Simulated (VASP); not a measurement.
# CdF2 (Fm-3m) in VASP: single point with r2SCAN

Aim: the single point of CdF2 with r2SCAN.

All numbers are computed with VASP 6.6.1; they aren't measurements. Logs are shortened: lines on timing, memory, paths and dates and some standing lists are left out, and cuts for length are marked.

### Step 1. The cell of the first run

It takes space group Fm-3m (No. 225, cubic). The conventional cell has a = 5.384 Å, b = 5.384 Å, c = 5.384 Å, α = 90.00°, β = 90.00°, γ = 90.00°. Within 3.1 Å of Cd (site symmetry m-3m) lie 8 F at 2.33 Å. F (site symmetry -43m) has 4 Cd at 2.33 Å and 6 F at 2.69 Å within 3.1 Å.

### Step 2. Single point, r2SCAN

POSCAR

```
CdF2
1.0
    0.0000000000      2.6920094359      2.6920094359
    2.6920094359      0.0000000000      2.6920094359
    2.6920094359      2.6920094359      0.0000000000
Cd F
1 2
Direct
    0.0000000000      0.0000000000      0.0000000000
    0.2500000000      0.2500000000      0.2500000000
    0.7500000000      0.7500000000      0.7500000000
```

INCAR.step1

```
ALGO = Normal
EDIFF = 1E-5
ENCUT = 660
GGA = PE
GGA_COMPAT = F
ISMEAR = 0
LASPH = T
LCHARG = F
LREAL = F
LWAVE = T
NBANDS = 20
NELM = 120
PREC = Accurate
SIGMA = 0.02
```

INCAR.step2

```
ALGO = Normal
EDIFF = 1E-6
ENCUT = 660
GGA_COMPAT = F
ISIF = 2
ISMEAR = 0
ISTART = 1
LASPH = T
LCHARG = T
LELF = T
LMIXTAU = T
LREAL = F
LVHAR = T
LWAVE = F
METAGGA = R2SCAN
NBANDS = 20
NELM = 120
PREC = Accurate
SIGMA = 0.02
```

KPOINTS

```
k-points
0
Gamma
  8 8 8
```

Potentials or basis: VASP PAW PBE potentials, release 64 (Cd, F).

Command:

```
$ cat potpaw_PBE.64/Cd/POTCAR potpaw_PBE.64/F/POTCAR > POTCAR
$ cp INCAR.step1 INCAR
$ mpirun -np 1 vasp_std > vasp.out
$ cp INCAR.step2 INCAR
$ mpirun -np 1 vasp_std > vasp.out
```

OUTCAR:

```text
EDIFF = 1E-6
   ENCUT = 660
   ISIF = 2
   ISMEAR = 0
   ISTART = 1
   LASPH = T
   LREAL = F
   METAGGA = R2SCAN
   NELM = 120
   PREC = Accurate

 ion  position               nearest neighbor table
   1  0.000  0.000  0.000-   3 2.33   2 2.33   3 2.33   2 2.33   3 2.33   3 2.33   2 2.33   2 2.33

   2  0.250  0.250  0.250-   1 2.33   1 2.33   1 2.33   1 2.33
   3  0.750  0.750  0.750-   1 2.33   1 2.33   1 2.33   1 2.33

  LATTYP: Found a face centered cubic cell.
 ALAT       =     5.3840188718

  Lattice vectors:

 A1 = (   0.0000000000,   2.6920094359,   2.6920094359)
 A2 = (   2.6920094359,   0.0000000000,   2.6920094359)
 A3 = (   2.6920094359,   2.6920094359,   0.0000000000)

Analysis of symmetry for initial positions (statically):
=====================================================================
 Subroutine PRICEL returns:
 Original cell was already a primitive cell.

 Routine SETGRP: Setting up the symmetry group for a
 face centered cubic supercell.

 Subroutine GETGRP returns: Found 48 space group operations
 (whereof 48 operations were pure point group operations)
 out of a pool of 48 trial point group operations.

The static configuration has the point symmetry O_h .

Analysis of symmetry for dynamics (positions and initial velocities):
=====================================================================
 Subroutine PRICEL returns:
 Original cell was already a primitive cell.

 Routine SETGRP: Setting up the symmetry group for a
 face centered cubic supercell.

 Subroutine GETGRP returns: Found 48 space group operations
 (whereof 48 operations were pure point group operations)
 out of a pool of 48 trial point group operations.

The dynamic configuration has the point symmetry O_h .

 Subroutine INISYM returns: Found 48 space group operations
 (whereof 48 operations are pure point group operations),
 and found     1 'primitive' translations

----------------------------------------------------------------------------------------

                                     Primitive cell

  volume of cell :      39.0175

  direct lattice vectors                    reciprocal lattice vectors
     0.000000000  2.692009436  2.692009436    -0.185734862  0.185734862  0.185734862
     2.692009436  0.000000000  2.692009436     0.185734862 -0.185734862  0.185734862
     2.692009436  2.692009436  0.000000000     0.185734862  0.185734862 -0.185734862

  length of vectors
     3.807076254  3.807076254  3.807076254     0.321702217  0.321702217  0.321702217

  position of ions in fractional coordinates (direct lattice)
     0.000000000  0.000000000  0.000000000
     0.250000000  0.250000000  0.250000000
     0.750000000  0.750000000  0.750000000

  ion indices of the primitive-cell ions
   primitive index   ion index
                 1           1
                 2           2
                 3           3

----------------------------------------------------------------------------------------

 KPOINTS: k-points

Automatic generation of k-mesh.
 Grid dimensions read from file:
 generate k-points for:    8    8    8

 Generating k-lattice:

  Cartesian coordinates                     Fractional coordinates (reciprocal lattice)
    -0.023216858  0.023216858  0.023216858     0.125000000  0.000000000  0.000000000
     0.023216858 -0.023216858  0.023216858     0.000000000  0.125000000  0.000000000
     0.023216858  0.023216858 -0.023216858     0.000000000  0.000000000  0.125000000

  Length of vectors
     0.040212777  0.040212777  0.040212777

  Shift w.r.t. Gamma in fractional coordinates (k-lattice)
     0.000000000  0.000000000  0.000000000

 Subroutine IBZKPT returns following result:
 ===========================================

 Found     29 irreducible k-points:

 Following reciprocal coordinates:
            Coordinates               Weight
  0.000000  0.000000  0.000000      1.000000
  0.125000  0.000000  0.000000      8.000000
  0.250000  0.000000  0.000000      8.000000
  0.375000  0.000000  0.000000      8.000000
  0.500000  0.000000  0.000000      4.000000
  0.125000  0.125000  0.000000      6.000000
[... 16 lines left out ...]
  0.500000  0.250000  0.125000     48.000000
 -0.375000  0.250000  0.125000     24.000000
 [... further k-points ...]
   k-points           NKPTS =     29   k-points in BZ     NKDIM =     29   number of bands    NBANDS=     20
   number of dos      NEDOS =    301   number of ions     NIONS =      3
   total plane-waves  NPLWV =  32768
   dimension x,y,z NGX =    32 NGY =   32 NGZ =   32
   dimension x,y,z NGXF=    64 NGYF=   64 NGZF=   64
   ions per type =               1   2
   NGX,Y,Z   is equivalent  to a cutoff of  13.97, 13.97, 13.97 a.u.
   NGXF,Y,Z  is equivalent  to a cutoff of  27.95, 27.95, 27.95 a.u.
 SYSTEM =  unknown system
   PREC   = accura    normal or accurate (medium, high low for compatibility)
   ISTART =      1    job   : 0-new  1-cont  2-samecut
   ICHARG =      0    charge: 1-file 2-atom 10-const
   ISPIN  =      1    spin polarized calculation?
   LNONCOLLINEAR =      F non collinear calculations
   LSORBIT =      F    spin-orbit coupling
   LASPH  =      T    aspherical Exc in radial PAW
   ENCUT  =  660.0 eV  48.51 Ry    6.96 a.u.   7.97  7.97  7.97*2*pi/ulx,y,z
   NELM   =    120;   NELMIN=  2; NELMDL=  0     # of ELM steps
   EDIFF  = 0.1E-05   stopping-criterion for ELM
   LREAL  =      F    real-space projection
   EDIFFG = 0.1E-04   stopping-criterion for IOM
   NSW    =      0    number of steps for IOM
   IBRION =     -1    ionic relax: 0-MD 1-quasi-New 2-CG
   NFREE  =      0    steps in history (QN), initial steepest desc. (CG)
   ISIF   =      2    stress and relaxation
   ISYM   =      2    0-nonsym 1-usesym 2-fastsym
   POTIM  = 0.5000    time-step for ionic-motion
   TEBEG  =    0.0;   TEEND  =   0.0 temperature during run
   PSTRESS=    0.0 pullay stress
   NELECT =      26.0000    total number of electrons
   NUPDOWN=      -1.0000    fix difference up-down
   EMIN   =  10.00;   EMAX   =-10.00  energy-range for DOS
   EFERMI =   0.00;   METHOD = LEGACY
   ISMEAR =     0;   SIGMA  =   0.02  broadening in eV -4-tet -1-fermi 0-gaus
   EFERMI_NEDOS =   21; number of points for ismear=-14 and -15
   IALGO  =     38    algorithm
   IMIX   =      4    mixing-type and parameters
     AMIX     =   0.40;   BMIX     =  1.00
     AMIX_MAG =   1.60;   BMIX_MAG =  1.00
  volume/ion in A,a.u.               =      13.01        87.77
  Fermi-wavevector in a.u.,A,eV,Ry     =   1.429923  2.702163 27.819564  2.044680
  Thomas-Fermi vector in A             =   2.549824
   LORBIT       =      0    0 simple, 1 ext, 2 COOP (PROOUT), +10 PAW based schemes
   METAGGA = R2SCAN    functional components
   LHFCALC =     F    Hartree Fock is set to
   AEXX    =    0.0000 exact exchange contribution
   IVDW    =     0    specifies the selected vdW correction
   LEPSILON=     F    determine dielectric tensor
   LRPA    =     F    only Hartree local field effects (RPA)
 non-spin polarized calculation
 Gauss-broadening in eV      SIGMA  =   0.02
  energy-cutoff  :      660.00
  volume of cell :       39.02
 maximum number of plane-waves:      1524
   NGX = 15   NGY = 15   NGZ = 15

 number of electron      25.9999994 magnetization

 Free energy of the ion-electron system (eV)
  ---------------------------------------------------
  ext. energy  EPLUGINS =         0.00000000
  ---------------------------------------------------
  free energy    TOTEN  =       -33.72715961 eV

  energy without entropy =      -33.72715961  energy(sigma->0) =      -33.72715961

 E-fermi :  -1.7217     XC(G=0): -11.0605

 val. band max:       -1.8570607358   @ k =  -0.2500   0.5000   0.2500
 cond. band min:       1.9059247515   @ k =   0.0000   0.0000   0.0000
 fundamental gap:      3.7629854872
 Fermi energy:        -1.7217372193

 k-point     1 :       0.0000    0.0000    0.0000
  band No.  band energies     occupation
      1     -23.8078      2.00000
      2     -22.7349      2.00000
      3      -7.4914      2.00000
      4      -7.4914      2.00000
      5      -7.4914      2.00000
      6      -6.2418      2.00000
[... 12 lines left out ...]
     19      19.0275      0.00000
     20      19.0275      0.00000

 k-point     2 :       0.1250    0.0000    0.0000
  band No.  band energies     occupation
      1     -23.7600      2.00000
      2     -22.7781      2.00000
      3      -7.4311      2.00000
      4      -7.4311      2.00000
      5      -7.3223      2.00000
      6      -6.2606      2.00000
[... 12 lines left out ...]
     19      18.6115      0.00000
     20      18.6115      0.00000

 k-point     3 :       0.2500    0.0000    0.0000
  band No.  band energies     occupation
      1     -23.6301      2.00000
      2     -22.8951      2.00000
      3      -7.2917      2.00000
      4      -7.2917      2.00000
      5      -6.8667      2.00000
      6      -6.2770      2.00000
[... 12 lines left out ...]
     19      17.8966      0.00000
     20      18.4148      0.00000

 k-point     4 :       0.3750    0.0000    0.0000
  band No.  band energies     occupation
      1     -23.4509      2.00000
      2     -23.0588      2.00000
      3      -7.1764      2.00000
      4      -7.1764      2.00000
      5      -6.2928      2.00000
      6      -6.2254      2.00000
[... 12 lines left out ...]
     19      17.3441      0.00000
     20      18.0294      0.00000

 k-point     5 :       0.5000    0.0000    0.0000
  band No.  band energies     occupation
      1     -23.2859      2.00000
      2     -23.2166      2.00000
      3      -7.1412      2.00000
      4      -7.1412      2.00000
      5      -6.1728      2.00000
      6      -6.1728      2.00000
[... 12 lines left out ...]
     19      17.1246      0.00000
     20      17.6753      0.00000
[... 353 lines left out ...]
      6      -6.1309      2.00000
[... 12 lines left out ...]
     19      18.6743      0.00000
     20      20.7731      0.00000

 k-point    22 :       0.3750    0.2500    0.1250
  band No.  band energies     occupation
      1     -23.5399      2.00000
      2     -22.9687      2.00000
      3      -7.1506      2.00000
      4      -7.1074      2.00000
      5      -6.5893      2.00000
      6      -6.5175      2.00000
[... 12 lines left out ...]
     19      18.5625      0.00000
     20      21.1872      0.00000

 k-point    23 :       0.5000    0.2500    0.1250
  band No.  band energies     occupation
      1     -23.3958      2.00000
      2     -23.0952      2.00000
      3      -7.0562      2.00000
      4      -6.9517      2.00000
      5      -6.4840      2.00000
      6      -6.2425      2.00000
[... 12 lines left out ...]
     19      17.9346      0.00000
     20      21.1780      0.00000

 k-point    24 :      -0.3750    0.2500    0.1250
  band No.  band energies     occupation
      1     -23.2589      2.00000
      2     -23.2242      2.00000
      3      -7.0247      2.00000
      4      -6.9114      2.00000
      5      -6.3047      2.00000
      6      -6.2816      2.00000
[... 12 lines left out ...]
     19      17.6679      0.00000
     20      21.6134      0.00000

 [... further k-points ...]
[... 5 lines left out ...]
  --------------------------------------------------------------------------------------
  -------------------------------------------------------------------------------------
  Total        0.2497233      0.2497233      0.2497233     -0.0000000      0.0000000      0.0000000
  in kB       10.2543929     10.2543929     10.2543929     -0.0000000      0.0000000      0.0000000
  external PRESSURE =      10.2543929 kB  Pullay stress =       0.0000000 kB

 VOLUME and BASIS-vectors are now :
 -----------------------------------------------------------------------------
  energy-cutoff  :      660.00
  volume of cell :       39.02
      direct lattice vectors                 reciprocal lattice vectors
     0.000000000  2.692009436  2.692009436    -0.185734862  0.185734862  0.185734862
     2.692009436  0.000000000  2.692009436     0.185734862 -0.185734862  0.185734862
     2.692009436  2.692009436  0.000000000     0.185734862  0.185734862 -0.185734862

 POSITION                                       TOTAL-FORCE (eV/Angst)
 -----------------------------------------------------------------------------------
      0.00000      0.00000      0.00000        -0.000000     -0.000000     -0.000000
      1.34600      1.34600      1.34600         0.000000      0.000000      0.000000
      4.03801      4.03801      4.03801        -0.000000     -0.000000     -0.000000
 -----------------------------------------------------------------------------------
    total drift:                                0.000000     -0.000000      0.000000

  FREE ENERGIE OF THE ION-ELECTRON SYSTEM (eV)
  ---------------------------------------------------
  free  energy   TOTEN  =       -33.7271596135 eV

  energy  without entropy=      -33.7271596135  energy(sigma->0) =      -33.72715961
```

Wall time 90 s (1 thread of Intel Xeon 8481C, shared host); peak memory 0.2 GiB.

Results:

```yaml
Free_energy: -33.7272 eV
Pressure: 1.0 GPa
Band_gap_on_the_k_mesh: 3.76 eV (least direct gap 4.26 eV)
```

Levels at points of the mesh, in eV from the valence-band top:
| k point | band 9 | band 10 | band 11 | band 12 | band 13 | band 14 | band 15 | band 16 | band 17 | band 18 |
| --- | --- | --- | --- | --- | --- | --- | --- | --- | --- | --- |
| (0.00, 0.00, 0.00) | -0.99 | -0.99 | -0.50 | -0.50 | -0.50 | 3.76 | 13.63 | 13.63 | 13.63 | 17.95 |
| (0.50, 0.00, 0.00) | -2.29 | -1.86 | -1.86 | -0.40 | -0.40 | 8.01 | 9.71 | 15.62 | 15.62 | 18.98 |
| (0.50, 0.50, 0.00) | -2.98 | -2.98 | -0.52 | -0.09 | -0.09 | 8.90 | 10.56 | 12.19 | 15.33 | 15.33 |

Caveat: the PAW data sets were made with another functional, which shifts forces and pressure a little.
